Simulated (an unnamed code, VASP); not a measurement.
**TiN: VASP beside the unnamed code**

File INCAR:

```
  PREC = Accurate
  ENCUT = 520
  EDIFF = 1E-6
  ISMEAR = 1
  SIGMA = 0.1
  LREAL = F
  LASPH = T
  NELM = 120
  ALGO = Normal
  ISIF = 2
  LWAVE = F
  LCHARG = F
  LDIPOL = T
  IDIPOL = 3
  DIPOL = 0.5 0.5 0.348
  NBANDS = 44
  GGA_COMPAT = F
  NELMDL = -8
```

KPOINTS

```
Automatic mesh
0
Gamma
  12 12 1
```

POSCAR

```
TiN
1.0
    2.9498908434      0.0000000000      0.0000000000
    0.0000000000      2.9498908434      0.0000000000
    0.0000000000      0.0000000000     26.1054408740
Ti N
4 4
Direct
    0.0000000000      0.0000000000      0.2298371450
    0.5000000000      0.5000000000      0.3084569349
    0.0000000000      0.0000000000      0.3871360938
    0.5000000000      0.5000000000      0.4656268188
    0.5000000000      0.5000000000      0.2298371450
    0.0000000000      0.0000000000      0.3063676992
    0.5000000000      0.5000000000      0.3885721833
    0.0000000000      0.0000000000      0.4669800964
```

Input for the unnamed code:

```yaml
crystal:
  lattice:
    - [2.9498908434, 0.0, 0.0]
    - [0.0, 2.9498908434, 0.0]
    - [0.0, 0.0, 26.105440874]
  atoms:
    - { symbol: Ti, position: [0.0, 0.0, 0.229837145] }
    - { symbol: "N", position: [0.5, 0.5, 0.229837145] }
    - { symbol: Ti, position: [0.5, 0.5, 0.3084569349] }
    - { symbol: "N", position: [0.0, 0.0, 0.3063676992] }
    - { symbol: Ti, position: [0.0, 0.0, 0.3871360938] }
    - { symbol: "N", position: [0.5, 0.5, 0.3885721833] }
    - { symbol: Ti, position: [0.5, 0.5, 0.4656268188] }
    - { symbol: "N", position: [0.0, 0.0, 0.4669800964] }
basis:
  ecutwfc: 420
kpoints:
  mp_grid: { grid: [12, 12, 1] }
hamiltonian:
  xc: lda
  pseudopotentials: { kind: paw, paw: { folder: soft_1 } }
scf:
  occupations: { method: methfessel_paxton, width: 0.1 }
  n_extra_bands: 10
  max_iter: 160
output:
  forces: true
  eigenvalues: true
efield:
  axis: 3
  dipole_correction: true
```

Alike in both runs: task single point; functional LDA; k mesh 12 × 12 × 1; occupations methfessel-paxton of order 1, width 0.1 eV; no spin polarisation.

|  | VASP | unnamed code |
| --- | --- | --- |
| version | VASP 6.6.1 | unnamed code |
| potentials or method | VASP PAW LDA potentials, release 64 (Ti_sv, N), cutoff 520 eV | scalar-relativistic, plane waves, PAW |
| valence electrons in the cell | 68 | 68 |

The unnamed code gave:

| Item | Value |
| --- | --- |
| gap on the k mesh at the Fermi level (eV) | none |
| rms of the force components (eV/Å) | 0.548 |

Which values does VASP return?

gap on the k mesh at the Fermi level (eV): none; rms of the force components (eV/Å): 0.544.

The unnamed code warns that its potentials were made for another functional, while VASP's fit it. LDA's correlation is that of Perdew and Zunger in VASP and of Perdew and Wang (1992) in the unnamed code. A gap of «none» marks a metal or a gap that the smearing closes.

How long it took:

- unnamed code: 11 s of wall time on 4 threads of an Arm Neoverse V1, started by `dft run input.yaml --threads 4 --pin off --max-ram 11264MiB --backend cpu --events-out ev --progress --plain --runs-dir out`.

Each time is that of a single run on a host shared with other jobs, which can slow it. A run may also have computed things that aren't shown. The unnamed code was a development build. These times show the scale of the cost.
